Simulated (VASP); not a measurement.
# SiO2 (P4_2/mnm) in VASP: further runs

The runs below take SiO2 through single point, with LDA.

Everything below comes from runs of VASP 6.6.1. Logs are shortened: lines on timing, memory, paths and dates and some standing lists are left out, and cuts for length are marked.

## (1) The cell of the first run

It takes space group P4_2/mnm (No. 136, tetragonal). The conventional cell has a = 4.528 Å, b = 4.528 Å, c = 2.600 Å, α = 90.00°, β = 90.00°, γ = 90.00°. Within 2.4 Å of Si (site symmetry mmm) lie 6 O at 1.80 to 1.96 Å. O (site symmetry m2m) has 3 Si at 1.80 to 1.96 Å and 11 O at 2.49 to 2.66 Å within 2.7 Å.

## (2) Single point, LDA

The input, INCAR:

```
ALGO = Normal
EDIFF = 1E-6
ENCUT = 600
GGA = CA
GGA_COMPAT = F
ISIF = 2
ISMEAR = 0
LASPH = T
LCHARG = F
LREAL = F
LWAVE = F
NBANDS = 25
NELM = 120
PREC = Accurate
SIGMA = 0.05
```

The input, KPOINTS:

```
k-points
0
Gamma
  6 6 10
```

The input, POSCAR:

```
SiO2
1.0
    4.5277514130      0.0000000000      0.0000000000
    0.0000000000      4.5277514130      0.0000000000
    0.0000000000      0.0000000000      2.5998348613
Si O
2 4
Direct
    0.5000000000      0.5000000000      0.5000000000
    0.0000000000      0.0000000000      0.0000000000
    0.6944252994      0.6944252994      0.0000000000
    0.1944252994      0.8055747006      0.5000000000
    0.3055747006      0.3055747006      0.0000000000
    0.8055747006      0.1944252994      0.5000000000
```

Potentials or basis: VASP PAW LDA potentials, release 64 (Si, O).

Run with:

```bash
> cat potpaw_LDA.64/Si/POTCAR potpaw_LDA.64/O/POTCAR > POTCAR
> mpirun -np 1 vasp_std > vasp.out
```

OUTCAR:

```text
EDIFF = 1E-6
   ENCUT = 600
   GGA = CA
   ISIF = 2
   ISMEAR = 0
   LASPH = T
   LREAL = F
   NELM = 120
   PREC = Accurate

 ion  position               nearest neighbor table
   1  0.500  0.500  0.500-   3 1.80   5 1.80   3 1.80   5 1.80   4 1.96   6 1.96
   2  0.000  0.000  0.000-   4 1.80   6 1.80   4 1.80   6 1.80   5 1.96   3 1.96
   3  0.694  0.694  0.000-   1 1.80   1 1.80   2 1.96
   4  0.194  0.806  0.500-   2 1.80   2 1.80   1 1.96
   5  0.306  0.306  0.000-   1 1.80   1 1.80   2 1.96
   6  0.806  0.194  0.500-   2 1.80   2 1.80   1 1.96

  LATTYP: Found a simple tetragonal cell.
 ALAT       =     4.5277514130
 C/A-ratio  =     0.5742000000

  Lattice vectors:

 A1 = (   4.5277514130,   0.0000000000,   0.0000000000)
 A2 = (   0.0000000000,   4.5277514130,   0.0000000000)
 A3 = (   0.0000000000,   0.0000000000,   2.5998348613)

Analysis of symmetry for initial positions (statically):
=====================================================================
 Subroutine PRICEL returns:
 Original cell was already a primitive cell.

 Routine SETGRP: Setting up the symmetry group for a
 simple tetragonal supercell.

 Subroutine GETGRP returns: Found 16 space group operations
 (whereof  8 operations were pure point group operations)
 out of a pool of 16 trial point group operations.

The static configuration has the point symmetry D_2h.
 The point group associated with its full space group is D_4h.

Analysis of symmetry for dynamics (positions and initial velocities):
=====================================================================
 Subroutine PRICEL returns:
 Original cell was already a primitive cell.

 Routine SETGRP: Setting up the symmetry group for a
 simple tetragonal supercell.

 Subroutine GETGRP returns: Found 16 space group operations
 (whereof  8 operations were pure point group operations)
 out of a pool of 16 trial point group operations.

The dynamic configuration has the point symmetry D_2h.
 The point group associated with its full space group is D_4h.

 Subroutine INISYM returns: Found 16 space group operations
 (whereof  8 operations are pure point group operations),
 and found     1 'primitive' translations

----------------------------------------------------------------------------------------

                                     Primitive cell

  volume of cell :      53.2980

  direct lattice vectors                    reciprocal lattice vectors
     4.527751413  0.000000000  0.000000000     0.220860182  0.000000000  0.000000000
     0.000000000  4.527751413  0.000000000     0.000000000  0.220860182  0.000000000
     0.000000000  0.000000000  2.599834861     0.000000000  0.000000000  0.384639815

  length of vectors
     4.527751413  4.527751413  2.599834861     0.220860182  0.220860182  0.384639815

  position of ions in fractional coordinates (direct lattice)
     0.500000000  0.500000000  0.500000000
     0.000000000  0.000000000  0.000000000
     0.694425299  0.694425299  0.000000000
     0.194425299  0.805574701  0.500000000
     0.305574701  0.305574701  0.000000000
     0.805574701  0.194425299  0.500000000

  ion indices of the primitive-cell ions
   primitive index   ion index
                 1           1
                 2           2
                 3           3
                 4           4
                 5           5
                 6           6

----------------------------------------------------------------------------------------

 KPOINTS: k-points

Automatic generation of k-mesh.
 Grid dimensions read from file:
 generate k-points for:    6    6   10

 Generating k-lattice:

  Cartesian coordinates                     Fractional coordinates (reciprocal lattice)
     0.036810030  0.000000000  0.000000000     0.166666667  0.000000000  0.000000000
     0.000000000  0.036810030  0.000000000     0.000000000  0.166666667  0.000000000
     0.000000000  0.000000000  0.038463981     0.000000000  0.000000000  0.100000000

  Length of vectors
     0.036810030  0.036810030  0.038463981

  Shift w.r.t. Gamma in fractional coordinates (k-lattice)
     0.000000000  0.000000000  0.000000000

 Subroutine IBZKPT returns following result:
 ===========================================

 Found     60 irreducible k-points:

 Following reciprocal coordinates:
            Coordinates               Weight
  0.000000  0.000000  0.000000      1.000000
  0.166667  0.000000  0.000000      4.000000
  0.333333  0.000000  0.000000      4.000000
  0.500000  0.000000  0.000000      2.000000
  0.166667  0.166667  0.000000      4.000000
  0.333333  0.166667  0.000000      8.000000
[... 16 lines left out ...]
  0.333333  0.000000  0.200000      8.000000
  0.500000  0.000000  0.200000      4.000000
 [... further k-points ...]
   k-points           NKPTS =     60   k-points in BZ     NKDIM =     60   number of bands    NBANDS=     25
   number of dos      NEDOS =    301   number of ions     NIONS =      6
   total plane-waves  NPLWV =  31104
   dimension x,y,z NGX =    36 NGY =   36 NGZ =   24
   dimension x,y,z NGXF=    72 NGYF=   72 NGZF=   48
   ions per type =               2   4
   NGX,Y,Z   is equivalent  to a cutoff of  13.22, 13.22, 15.35 a.u.
   NGXF,Y,Z  is equivalent  to a cutoff of  26.44, 26.44, 30.69 a.u.
 SYSTEM =  unknown system
   PREC   = accura    normal or accurate (medium, high low for compatibility)
   ISTART =      0    job   : 0-new  1-cont  2-samecut
   ICHARG =      2    charge: 1-file 2-atom 10-const
   ISPIN  =      1    spin polarized calculation?
   LNONCOLLINEAR =      F non collinear calculations
   LSORBIT =      F    spin-orbit coupling
   LASPH  =      T    aspherical Exc in radial PAW
   ENCUT  =  600.0 eV  44.10 Ry    6.64 a.u.   9.04  9.04  5.19*2*pi/ulx,y,z
   NELM   =    120;   NELMIN=  2; NELMDL= -5     # of ELM steps
   EDIFF  = 0.1E-05   stopping-criterion for ELM
   LREAL  =      F    real-space projection
[... 7 lines left out ...]
   TEBEG  =    0.0;   TEEND  =   0.0 temperature during run
   PSTRESS=    0.0 pullay stress
   NELECT =      32.0000    total number of electrons
   NUPDOWN=      -1.0000    fix difference up-down
   EMIN   =  10.00;   EMAX   =-10.00  energy-range for DOS
   EFERMI =   0.00;   METHOD = LEGACY
   ISMEAR =     0;   SIGMA  =   0.05  broadening in eV -4-tet -1-fermi 0-gaus
   EFERMI_NEDOS =   21; number of points for ismear=-14 and -15
   IALGO  =     38    algorithm
   IMIX   =      4    mixing-type and parameters
     AMIX     =   0.40;   BMIX     =  1.00
     AMIX_MAG =   1.60;   BMIX_MAG =  1.00
  volume/ion in A,a.u.               =       8.88        59.95
  Fermi-wavevector in a.u.,A,eV,Ry     =   1.381087  2.609877 25.951788  1.907403
  Thomas-Fermi vector in A             =   2.505904
   LORBIT       =      0    0 simple, 1 ext, 2 COOP (PROOUT), +10 PAW based schemes
   GGA     = CA    functional components
   LHFCALC =     F    Hartree Fock is set to
   AEXX    =    0.0000 exact exchange contribution
   IVDW    =     0    specifies the selected vdW correction
   LEPSILON=     F    determine dielectric tensor
   LRPA    =     F    only Hartree local field effects (RPA)
 non-spin polarized calculation
 Gauss-broadening in eV      SIGMA  =   0.05
  energy-cutoff  :      600.00
  volume of cell :       53.30
 maximum number of plane-waves:      1824
   NGX = 19   NGY = 19   NGZ = 11

 number of electron      32.0000009 magnetization

 Free energy of the ion-electron system (eV)
  ---------------------------------------------------
  ext. energy  EPLUGINS =         0.00000000
  ---------------------------------------------------
  free energy    TOTEN  =       -50.75742300 eV

  energy without entropy =      -50.75742300  energy(sigma->0) =      -50.75742300

 E-fermi :   6.2905     XC(G=0): -12.0230

 val. band max:        6.0859293826   @ k =   0.0000   0.0000   0.0000
 cond. band min:       9.6637824857   @ k =   0.0000   0.0000   0.0000
 fundamental gap:      3.5778531031
 Fermi energy:         6.2905155491

 k-point     1 :       0.0000    0.0000    0.0000
  band No.  band energies     occupation
      1     -14.9719      2.00000
      2     -12.0864      2.00000
      3     -12.0864      2.00000
      4     -12.0572      2.00000
      5      -4.0358      2.00000
      6      -0.0574      2.00000
[... 17 lines left out ...]
     24      17.9906      0.00000
     25      18.8052      0.00000

 k-point     2 :       0.1667    0.0000    0.0000
  band No.  band energies     occupation
      1     -14.8576      2.00000
      2     -12.6635      2.00000
      3     -12.0311      2.00000
      4     -11.7044      2.00000
      5      -3.8694      2.00000
      6      -0.7018      2.00000
[... 17 lines left out ...]
     24      18.1519      0.00000
     25      18.9509      0.00000

 k-point     3 :       0.3333    0.0000    0.0000
  band No.  band energies     occupation
      1     -14.5241      2.00000
      2     -13.3505      2.00000
      3     -11.8848      2.00000
      4     -11.6073      2.00000
      5      -3.3915      2.00000
      6      -1.7192      2.00000
[... 17 lines left out ...]
     24      18.6885      0.00000
     25      18.9466      0.00000

 k-point     4 :       0.5000    0.0000    0.0000
  band No.  band energies     occupation
      1     -14.0023      2.00000
      2     -14.0023      2.00000
      3     -11.7087      2.00000
      4     -11.7087      2.00000
      5      -2.6531      2.00000
      6      -2.6531      2.00000
[... 17 lines left out ...]
     24      18.7577      0.00000
     25      19.5202      0.00000
[... 477 lines left out ...]
 k-point    22 :       0.1667    0.0000    0.2000
  band No.  band energies     occupation
      1     -14.3299      2.00000
      2     -12.3316      2.00000
      3     -11.7345      2.00000
      4     -11.5061      2.00000
      5      -3.5237      2.00000
      6      -0.3076      2.00000
[... 17 lines left out ...]
     24      18.4686      0.00000
     25      19.0145      0.00000

 k-point    23 :       0.3333    0.0000    0.2000
  band No.  band energies     occupation
      1     -14.0183      2.00000
      2     -12.9415      2.00000
      3     -11.6192      2.00000
      4     -11.4162      2.00000
      5      -2.9776      2.00000
      6      -1.2856      2.00000
[... 17 lines left out ...]
     24      18.9828      0.00000
     25      19.0398      0.00000

 k-point    24 :       0.5000    0.0000    0.2000
  band No.  band energies     occupation
      1     -13.5351      2.00000
      2     -13.5351      2.00000
      3     -11.4854      2.00000
      4     -11.4854      2.00000
      5      -2.2015      2.00000
      6      -2.2015      2.00000
[... 17 lines left out ...]
     24      18.8763      0.00000
     25      19.2349      0.00000

 [... further k-points ...]

------------------------ aborting loop because EDIFF is reached ----------------------------------------

  FORCE on cell =-STRESS in cart. coord.  units (eV):
  Direction    XX          YY          ZZ          XY          YZ          ZX
  --------------------------------------------------------------------------------------
  -------------------------------------------------------------------------------------
  Total      -14.1610813    -14.1610813     -2.1983117      0.0000000      0.0000000      0.0000000
  in kB     -425.6925841   -425.6925841    -66.0828781      0.0000000      0.0000000      0.0000000
  external PRESSURE =    -305.8226821 kB  Pullay stress =       0.0000000 kB

 VOLUME and BASIS-vectors are now :
 -----------------------------------------------------------------------------
  energy-cutoff  :      600.00
  volume of cell :       53.30
      direct lattice vectors                 reciprocal lattice vectors
     4.527751413  0.000000000  0.000000000     0.220860182  0.000000000  0.000000000
     0.000000000  4.527751413  0.000000000     0.000000000  0.220860182  0.000000000
     0.000000000  0.000000000  2.599834861     0.000000000  0.000000000  0.384639815

 POSITION                                       TOTAL-FORCE (eV/Angst)
 -----------------------------------------------------------------------------------
      2.26388      2.26388      1.29992        -0.000000     -0.000000      0.000000
      0.00000      0.00000      0.00000        -0.000000     -0.000000      0.000000
      3.14419      3.14419      0.00000        -1.363035     -1.363035      0.000000
      0.88031      3.64744      1.29992        -1.363035      1.363035      0.000000
      1.38357      1.38357      0.00000         1.363035      1.363035     -0.000000
      3.64744      0.88031      1.29992         1.363035     -1.363035      0.000000
 -----------------------------------------------------------------------------------
    total drift:                                0.000000     -0.000000     -0.000000

  FREE ENERGIE OF THE ION-ELECTRON SYSTEM (eV)
  ---------------------------------------------------
  free  energy   TOTEN  =       -50.7574230020 eV

  energy  without entropy=      -50.7574230020  energy(sigma->0) =      -50.75742300
```

Run time: 46 s. Hardware: 1 thread of Intel Xeon 8481C, shared host; peak memory 0.2 GiB.

Results:

| Quantity | Value |
| --- | --- |
| Free energy | -50.7574 eV |
| Pressure | -30.6 GPa |
| Largest force | 1.928 eV/Å |
| Band gap on the k mesh | 3.58 eV |

Forces on the atoms (eV/Å):
```
Si   0.000  0.000  0.000
Si   0.000  0.000  0.000
O   -1.363 -1.363  0.000
O   -1.363  1.363  0.000
O    1.363  1.363  0.000
O    1.363 -1.363  0.000
```

Caveat: the stress differs along the axes, from -43 to -7 GPa; forces of over 1 eV/Å act on the atoms, so gaps and moduli don't describe the material at rest. A k mesh can miss the band edges.

## (3) Single point, LDA (7.90 Å³/atom)

This run uses another cell than the first one, of 7.90 Å³/atom.

The input, INCAR:

```
SYSTEM = SiO2
PREC = Accurate ; ENCUT = 1340
EDIFF = 1E-6 ; ISMEAR = 0
SIGMA = 0.05 ; LREAL = .FALSE.
LASPH = .TRUE. ; NELM = 120
ALGO = Normal ; ISIF = 2
LWAVE = .FALSE. ; LCHARG = .FALSE.
NBANDS = 25 ; GGA_COMPAT = .FALSE.
```

The input, KPOINTS:

```
Automatic mesh
0
G
  6 6 10
  0 0 0
```

Edit POSCAR of step 2 so:

```diff
@@ -2,5 +2,5 @@
 1.0
-    4.5277514130      0.0000000000      0.0000000000
-    0.0000000000      4.5277514130      0.0000000000
-    0.0000000000      0.0000000000      2.5998348613
+    4.0488708953      0.0000000000      0.0000000000
+    0.0000000000      4.0488708953      0.0000000000
+    0.0000000000      0.0000000000      2.8925133676
 Si O
```

Potentials or basis: VASP PAW LDA potentials, release 64 (Si, O_h).

Run with:

```bash
> cat potpaw_LDA.64/Si/POTCAR potpaw_LDA.64/O_h/POTCAR > POTCAR
> mpirun -np 1 vasp_std > vasp.out
```

Run time: 5.1 min. Hardware: 1 thread of Intel Xeon Platinum 8259CL at 2.50GHz (Skylake/Cascade Lake), shared host; peak memory 0.36 GiB.

The run converged. Its results:

* Free energy: -51.4901 eV
* Pressure: -11.4 GPa
* Largest force: 0.457 eV/Å
* Band gap on the k mesh: 4.83 eV

Forces in eV/Å, atoms in the order of the input:
```
Si   0.000  0.000  0.000
Si   0.000  0.000  0.000
O    0.323  0.323  0.000
O    0.323 -0.323  0.000
O   -0.323 -0.323  0.000
O   -0.323  0.323  0.000
```

Stress tensor (GPa, compression positive):
```
  3.30   0.00   0.00
  0.00   3.30   0.00
  0.00   0.00 -40.87
```

Levels at points of the mesh, in eV from the valence-band top:
```
           k point  band 12  band 13  band 14  band 15  band 16  band 17  band 18  band 19  band 20  band 21
(0.00, 0.00, 0.00)    -3.40    -2.68    -0.69    -0.69     0.00     4.83     5.03     6.79     6.79     9.73
(0.50, 0.00, 0.00)    -3.70    -2.82    -2.82    -0.90    -0.90     6.59     6.59     7.58     7.58    11.79
(0.50, 0.50, 0.00)    -3.62    -2.95    -2.95    -1.76    -1.76     6.26     6.26     8.78     8.78    13.14
(0.00, 0.00, 0.50)    -4.23    -3.27    -3.27    -2.42    -2.42     8.90     8.90    11.84    11.84    12.25
(0.50, 0.00, 0.50)    -3.82    -1.89    -1.89    -1.53    -1.53     8.70     8.70    10.60    10.60    12.09
(0.50, 0.50, 0.50)    -3.97    -1.31    -1.31    -1.30    -1.30     7.17     7.17    11.15    11.15    11.50
```

Caveat: the stress differs along the axes, from -41 to 3 GPa. A k mesh can miss the band edges.

(Part 1 of 3 ends here.)
